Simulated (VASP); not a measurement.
# MgSi10N16 (a cell with a defect) in VASP: notebook, part 2 of 2

VASP 6.6.1.

## (3) Single point, PBE

Contents of INCAR:

```
SYSTEM = MgSi10N16
  ALGO = Normal
  EDIFF = 1E-6
  ENCUT = 520
  GGA = PE
  GGA_COMPAT = .FALSE.
  ISIF = 2
  ISMEAR = -1
  LASPH = .TRUE.
  LCHARG = .FALSE.
  LREAL = .FALSE.
  LWAVE = .FALSE.
  NBANDS = 80
  NELECT = 126.0
  NELM = 120
  PREC = Accurate
  SIGMA = 0.01
```

Contents of KPOINTS:

```
k-points
0
G
  1 1 1
  0 0 0
```

Contents of POSCAR:

```
MgSi10N16
1.0
    7.6633883300      0.0000000000      0.0000000000
   -3.8316941700      6.6366889800      0.0000000000
    0.0000000000      0.0000000000      5.8522780000
Si Mg N
10 1 16
Direct
    0.1948835158      0.8188649515      0.3750042291
    0.8061025193      0.5748404078      0.1232673841
    0.1823344153      0.4118526585      0.3751851843
    0.5648762454      0.7234163021      0.3760462165
    0.7690207299      0.1606575211      0.1230197882
    0.2119218924      0.8445602946      0.8765865190
    0.8085090227      0.5767698338      0.6287982218
    0.1911543931      0.4179136627      0.8743477326
    0.5686331179      0.7254468327      0.8750117476
    0.7712001383      0.1599653085      0.6289677285
    0.4617976174      0.1936447533      0.3845341934
    0.3126190990      0.6739101401      0.3753420463
    0.6790846464      0.3218154424      0.1294772736
    0.9422727520      0.6452707085      0.3753405084
    0.2566522287      0.9545719287      0.1348750008
    0.6887274113      0.7214499601      0.1283507038
    0.4061528731      0.4192691579      0.3800169780
    0.0424667769      0.3077237770      0.1235226693
    0.6839926020      0.0193726119      0.3759761583
    0.3178861261      0.6839642499      0.8751399028
    0.6845510078      0.3236618450      0.6259588147
    0.9512477709      0.6578928157      0.8766034354
    0.2557978790      0.9533705767      0.6169337820
    0.6921412956      0.7245558764      0.6227055516
    0.4218927456      0.4301170371      0.8707029980
    0.0428576714      0.3055937993      0.6263133775
    0.6984646708      0.0172991382      0.8761577970
```

Potentials or basis: VASP PAW PBE potentials, release 64 (Si, Mg, N).

Command:

```
$ cat potpaw_PBE.64/Si/POTCAR potpaw_PBE.64/Mg/POTCAR potpaw_PBE.64/N/POTCAR > POTCAR
$ mpirun -np 1 vasp_gam > vasp.out
```

OUTCAR:

```text
SYSTEM = MgSi10N16
   EDIFF = 1E-6
   ENCUT = 520
   GGA = PE
   ISIF = 2
   ISMEAR = -1
   LASPH = .TRUE.
   LREAL = .FALSE.
   NELECT = 126.0
   NELM = 120
   PREC = Accurate

 ion  position               nearest neighbor table
   1  0.195  0.819  0.375-  15 1.67  23 1.67  14 1.72  12 1.75  11 2.56   6 2.92   6 2.94   7 2.99
                             2 3.00   3 3.07
   2  0.806  0.575  0.123-  13 1.68  14 1.73  22 1.74  16 1.76   7 2.89   7 2.96   9 2.98   1 3.00
                             4 3.00   5 3.04   6 3.10  11 3.18
   3  0.182  0.412  0.375-  17 1.69  12 1.74  26 1.76  18 1.76   4 2.70   8 2.92   8 2.93   1 3.07
                            10 3.13   5 3.13  11 3.31
   4  0.565  0.723  0.376-  16 1.74  24 1.74  12 1.77  19 1.98  17 2.02   3 2.70   9 2.92   9 2.93
                             2 3.00   7 3.01
   5  0.769  0.161  0.123-  13 1.69  27 1.73  19 1.76  18 1.82  10 2.89  11 2.92  10 2.96   2 3.04
                             3 3.13
   6  0.212  0.845  0.877-  15 1.68  23 1.68  20 1.78  22 1.78   1 2.92   1 2.94   7 3.09   2 3.10

   7  0.809  0.577  0.629-  21 1.68  14 1.73  22 1.73  24 1.76   2 2.89   2 2.96   9 2.97   1 2.99
                             4 3.01  10 3.06   6 3.09  11 3.15
[... 246 lines left out ...]
      4     -10.6077      2.00000
      5     -10.3686      2.00000
      6      -9.9173      2.00000
[... 67 lines left out ...]
     74      11.6897      0.00000
     75      12.0026      0.00000
 [bands above 75 left out]

------------------------ aborting loop because EDIFF is reached ----------------------------------------

  FORCE on cell =-STRESS in cart. coord.  units (eV):
  Direction    XX          YY          ZZ          XY          YZ          ZX
  --------------------------------------------------------------------------------------
  -------------------------------------------------------------------------------------
  Total       47.7335619     39.9240313     50.6874904     -3.2099139      0.0033190      0.2620230
  in kB      256.9432295    214.9055951    272.8438220    -17.2785273      0.0178658      1.4104341
  external PRESSURE =     248.2308822 kB  Pullay stress =       0.0000000 kB

 VOLUME and BASIS-vectors are now :
 -----------------------------------------------------------------------------
  energy-cutoff  :      520.00
  volume of cell :      297.64
      direct lattice vectors                 reciprocal lattice vectors
     7.663388330  0.000000000  0.000000000     0.130490582  0.075338772  0.000000000
    -3.831694170  6.636688980  0.000000000     0.000000000  0.150677545  0.000000000
     0.000000000  0.000000000  5.852278000     0.000000000  0.000000000  0.170873632

 POSITION                                       TOTAL-FORCE (eV/Angst)
 -----------------------------------------------------------------------------------
     -1.64417      5.43455      2.19463         0.009377     -0.028158      0.033645
      3.97486      3.81504      0.72140         0.010809      0.042888     -0.005170
     -0.18079      2.73334      2.19569        -0.018542     -0.019210      0.021387
      1.55696      4.80109      2.20073         0.010560      0.033627      0.006759
      5.27771      1.06623      0.71995         0.017427     -0.030041     -0.004333
     -1.61206      5.60508      5.13003        -0.001230     -0.011828     -0.031340
[... 19 lines left out ...]
     -0.84251      2.02813      3.66536        -0.012885      0.008087      0.000059
      5.28632      0.11481      5.12752         0.003856      0.017773      0.004309
 -----------------------------------------------------------------------------------
    total drift:                               -0.000713     -0.000554      0.000582

  FREE ENERGIE OF THE ION-ELECTRON SYSTEM (eV)
  ---------------------------------------------------
  free  energy   TOTEN  =      -177.6601482749 eV

  energy  without entropy=     -177.6601482745  energy(sigma->0) =     -177.66014827
```

stdout:

```text
POSCAR found type information on POSCAR SiMgN
 POSCAR found :  3 types and      27 ions
 scaLAPACK will be used
 -----------------------------------------------------------------------------
|                                                                             |
|                                                                             |
|     You have a (more or less) 'large supercell' and for larger cells it     |
|     might be more efficient to use real-space projection operators.         |
|     Therefore, try LREAL= Auto in the INCAR file.                           |
|     Mind: For very accurate calculation, you might also keep the            |
|     reciprocal projection scheme (i.e. LREAL=.FALSE.).                      |
|                                                                             |
 -----------------------------------------------------------------------------

 LDA part: xc-table for (Slater+PW92), standard interpolation
 POSCAR, INCAR and KPOINTS ok, starting setup
 FFT: planning ... GRIDC
 FFT: planning ... GRID_SOFT
 FFT: planning ... GRID
 WAVECAR not read
 entering main loop
 the old and the new charge density differ
 old charge density:   122.00000 new  126.00000
    0.411E+01
```

It took 45 s on 1 thread of Intel Xeon 6975P-C (Granite Rapids), shared host; peak memory 0.39 GiB.

Results:

```yaml
Free_energy: -177.6601 eV
Largest_force: 0.152 eV/Å
```

Forces in eV/Å, atoms in the order of the input:
```
Si   0.009 -0.028  0.034
Si   0.011  0.043 -0.005
Si  -0.019 -0.019  0.021
Si   0.011  0.034  0.007
Si   0.017 -0.030 -0.004
Si  -0.001 -0.012 -0.031
Si  -0.016 -0.011  0.002
Si  -0.013 -0.011 -0.004
Si   0.016  0.024  0.004
Si  -0.030  0.001  0.022
Mg   0.004 -0.011 -0.151
N   -0.039  0.019 -0.013
N    0.009  0.009  0.000
N    0.003  0.031  0.003
N    0.003  0.019  0.026
N   -0.003 -0.024 -0.014
N    0.031 -0.022  0.006
N    0.002  0.000  0.015
N    0.010 -0.009  0.002
N   -0.010  0.004  0.018
N    0.000 -0.022 -0.020
N   -0.003  0.018  0.020
N    0.012  0.002  0.000
N   -0.005 -0.012  0.013
N    0.009 -0.018  0.044
N   -0.013  0.008  0.000
N    0.004  0.018  0.004
```

Caveat: the k points lie up to 1.07 Å⁻¹ apart; the cell carries a net charge on a neutralising background, which shifts energy and pressure; the cell is charged against a uniform background, so pressure and absolute levels hang on convention.

## (4) Single point, PBE

Contents of INCAR:

```
ALGO = Normal
EDIFF = 1E-6
ENCUT = 520
GGA = PE
GGA_COMPAT = F
ISIF = 2
ISMEAR = -1
LASPH = T
LCHARG = F
LREAL = F
LWAVE = F
NBANDS = 80
NELECT = 126.0
NELM = 120
PREC = Accurate
SIGMA = 0.01
```

Contents of KPOINTS:

```
k-points
0
Gamma
  1 1 1
```

Contents of POSCAR:

```
MgSi10N16
1.0
    7.6633883300      0.0000000000      0.0000000000
   -3.8316941700      6.6366889800      0.0000000000
    0.0000000000      0.0000000000      5.8522780000
Si Mg N
10 1 16
Direct
    0.2074752715      0.8320694275      0.3697054378
    0.8070007049      0.5696278689      0.1265319248
    0.1865561858      0.4169906121      0.3753449511
    0.5719154244      0.7241895792      0.3771235748
    0.7639839200      0.1583812355      0.1267639712
    0.2075093301      0.8319895684      0.8835913126
    0.8218911597      0.5808031703      0.6265150083
    0.1866831160      0.4169579151      0.8784550221
    0.5722532817      0.7245346308      0.8762434047
    0.7761454344      0.1545094253      0.6266672568
    0.4131980347      0.2357622912      0.6271289573
    0.3209199505      0.6806913829      0.3765863481
    0.6704192417      0.3169535300      0.1262446863
    0.9517154266      0.6474269041      0.3735019081
    0.2528032155      0.9529093527      0.1266281267
    0.6883831916      0.7146516907      0.1266959635
    0.4101272719      0.4205360547      0.3886392615
    0.0415511050      0.3126090444      0.1268787983
    0.6978367046      0.0147748373      0.3765805384
    0.3211339494      0.6807302578      0.8768633342
    0.7001780214      0.3263303443      0.6263280726
    0.9517289734      0.6473749204      0.8795554483
    0.2456793983      0.9444033039      0.6267321887
    0.6979166324      0.7217189195      0.6266728956
    0.4100227354      0.4202280698      0.8653045874
    0.0466531076      0.3020726157      0.6268442818
    0.6981462517      0.0147975896      0.8769043439
```

Command:

```
$ cat potpaw_PBE.64/Si/POTCAR potpaw_PBE.64/Mg/POTCAR potpaw_PBE.64/N/POTCAR > POTCAR
$ mpirun -np 1 vasp_gam > vasp.out
```

It took 38 s on 1 thread of Intel Xeon 6975P-C (Granite Rapids), shared host; peak memory 0.38 GiB.

The run converged. Its results:

```
Free energy   : -177.4375 eV
Largest force : 0.039 eV/Å
```

Forces on the atoms (eV/Å):
```
Si   0.004 -0.023  0.007
Si  -0.007  0.038 -0.001
Si  -0.011 -0.022 -0.002
Si   0.014  0.014  0.002
Si   0.013 -0.034 -0.005
Si   0.002 -0.028  0.004
Si  -0.009  0.004  0.005
Si  -0.027 -0.018 -0.004
Si   0.002  0.009  0.006
Si  -0.006 -0.016  0.007
Mg  -0.007  0.025 -0.011
N   -0.024  0.030  0.007
N    0.004  0.001  0.014
N    0.003  0.018  0.007
N    0.006 -0.009 -0.001
N   -0.008 -0.014  0.002
N    0.018 -0.017 -0.009
N   -0.009  0.014  0.002
N    0.015  0.001 -0.005
N   -0.029  0.023 -0.007
N    0.007  0.004  0.009
N    0.005  0.020  0.000
N    0.013 -0.017 -0.018
N    0.011 -0.027  0.000
N    0.023  0.000 -0.001
N   -0.010  0.015  0.003
N    0.005  0.008 -0.010
```

Levels at points of the mesh, in eV from the Fermi level:
```
           k point  band 60  band 61  band 62  band 63  band 64  band 65  band 66  band 67
(0.00, 0.00, 0.00)    -0.83    -0.61    -0.23    -0.17     0.17     3.43     3.89     3.96
```

Caveat: the k points lie up to 1.07 Å⁻¹ apart; the cell carries a net charge on a neutralising background, which shifts energy and pressure; the cell is charged against a uniform background, so pressure and absolute levels hang on convention.

## (5) Single point, r2SCANh

Contents of POSCAR:

```
MgSi10N16
1.0
    7.6633883300      0.0000000000      0.0000000000
   -3.8316941700      6.6366889800      0.0000000000
    0.0000000000      0.0000000000      5.8522780000
Si Mg N
10 1 16
Direct
    0.2066155200      0.8322681300      0.3823193500
    0.8208457800      0.5809871800      0.1254225700
    0.1856592300      0.4172269900      0.3770854000
    0.5710578100      0.7245215900      0.3750173700
    0.7750952300      0.1547303300      0.1254546600
    0.2066351500      0.8322998900      0.8685545300
    0.8061593700      0.5700659600      0.6254360900
    0.1856783400      0.4172257900      0.8738992300
    0.5710568800      0.7245370100      0.8758890200
    0.7631319800      0.1585493200      0.6254584500
    0.4121500300      0.2362326200      0.1255693200
    0.3200786000      0.6809813700      0.3754392600
    0.6989997600      0.3265200300      0.1253619000
    0.9507823300      0.6478614000      0.3783720800
    0.2450601800      0.9448373200      0.1254445500
    0.6967904300      0.7217536900      0.1254549900
    0.4090962700      0.4205917000      0.3641717500
    0.0456652700      0.3024883000      0.1254874800
    0.6971576000      0.0149869400      0.3756183700
    0.3200749400      0.6809842800      0.8754368400
    0.6697803500      0.3173300300      0.6253698000
    0.9507899800      0.6478784300      0.8724867500
    0.2520342800      0.9530643700      0.6254275000
    0.6874046000      0.7149765900      0.6254566100
    0.4091269200      0.4206096700      0.8869150200
    0.0405984800      0.3130235100      0.6254880500
    0.6971298900      0.0149864200      0.8753037600
```

Contents of INCAR.step1:

```
SYSTEM = MgSi10N16
PREC = Accurate
ENCUT = 580
EDIFF = 1E-5
ISMEAR = -1
SIGMA = 0.01
LREAL = .FALSE.
LASPH = .TRUE.
NELM = 120
ALGO = Normal
ISIF = 2
LWAVE = .TRUE.
GGA = PE
NELECT = 126.0
NBANDS = 80
GGA_COMPAT = .FALSE.
```

Contents of INCAR.step2:

```
SYSTEM = MgSi10N16
PREC = Accurate
ENCUT = 580
EDIFF = 1E-6
ISMEAR = -1
SIGMA = 0.01
LREAL = .FALSE.
LASPH = .TRUE.
NELM = 120
ALGO = Normal
ISIF = 2
LWAVE = .FALSE.
LCHARG = .TRUE.
METAGGA = R2SCAN
LHFCALC = .TRUE.
AEXX = 0.1
LMIXTAU = .TRUE.
PRECFOCK = Fast
LELF = .TRUE.
LVHAR = .TRUE.
ISTART = 1
NELECT = 126.0
NBANDS = 80
GGA_COMPAT = .FALSE.
```

Contents of KPOINTS:

```
regular mesh
0
G
  1 1 1
  0 0 0
```

Command:

```
$ cat potpaw_PBE.64/Si/POTCAR potpaw_PBE.64/Mg/POTCAR potpaw_PBE.64/N/POTCAR > POTCAR
$ cp INCAR.step1 INCAR
$ mpirun -np 1 vasp_gam > vasp.out
$ cp INCAR.step2 INCAR
$ mpirun -np 1 vasp_gam > vasp.out
```

It took 3.7 min on 1 thread of Intel Xeon 6975P-C (Granite Rapids), shared host; peak memory 0.51 GiB.

Results (log left out):

```yaml
Free_energy: -249.6168 eV
Largest_force: 0.432 eV/Å
```

Forces on the atoms (eV/Å):
```
Si  -0.012 -0.087  0.017
Si   0.128 -0.121  0.000
Si  -0.007  0.144 -0.004
Si   0.002  0.153  0.031
Si  -0.194  0.096  0.001
Si  -0.013 -0.090 -0.018
Si   0.080 -0.027  0.000
Si  -0.008  0.145  0.004
Si   0.003  0.152 -0.029
Si  -0.150 -0.030  0.000
Mg   0.133 -0.004 -0.001
N    0.088 -0.220  0.000
N    0.147  0.130  0.003
N   -0.066  0.051 -0.019
N    0.091 -0.167  0.000
N   -0.166 -0.292  0.000
N   -0.276  0.006 -0.099
N    0.008  0.202  0.000
N    0.063  0.187 -0.017
N    0.089 -0.220  0.002
N    0.349  0.254  0.003
N   -0.066  0.052  0.019
N    0.067 -0.425  0.000
N   -0.159 -0.263  0.000
N   -0.278  0.005  0.093
N    0.079  0.184  0.001
N    0.065  0.186  0.015
```

Levels at points of the mesh, in eV from the Fermi level:
```
           k point  band 59  band 60  band 61  band 62  band 63  band 64  band 65  band 66  band 67  band 68
(0.00, 0.00, 0.00)    -1.23    -1.13    -0.94    -0.45    -0.33     0.66     4.57     5.07     5.08     5.26
```

Caveat: the k points lie up to 1.07 Å⁻¹ apart; the cell carries a net charge on a neutralising background, which shifts energy and pressure; the cell is charged against a uniform background, so pressure and absolute levels hang on convention; the PAW data sets were made with another functional, which shifts forces and pressure a little.
